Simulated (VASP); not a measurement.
The system is LiH.

```
Li H
1.0
     0.00000    1.99847    1.99847
     1.99847    0.00000    1.99847
     1.99847    1.99847    0.00000
Li H
1 1
Direct
  0.00000 0.00000 0.00000
  0.50000 0.50000 0.50000
```

Base run:

- Program: VASP 6.6.1
- Functional: r2SCAN
- Potentials or basis: VASP PAW PBE potentials, release 64 (Li_sv, H)
- Cutoff: 520 eV
- k mesh: 8 × 8 × 8
- Occupations: gaussian, width 0.01 eV
- Spin: no spin polarisation

Its results: band gap on the k mesh 3.58 eV.

Question: The run is repeated on the same cell with these changes: functional from r2SCAN to PBE. What comes out?

Answer: Band gap on the k mesh 2.97 eV.

A k mesh can miss the band edges.

Time and hardware: of two timed runs behind this, the shorter took 2.6 s of wall time and the longer 12 s, on one MPI rank of Intel Xeon Platinum 8488C (Sapphire Rapids). Shared hosts.
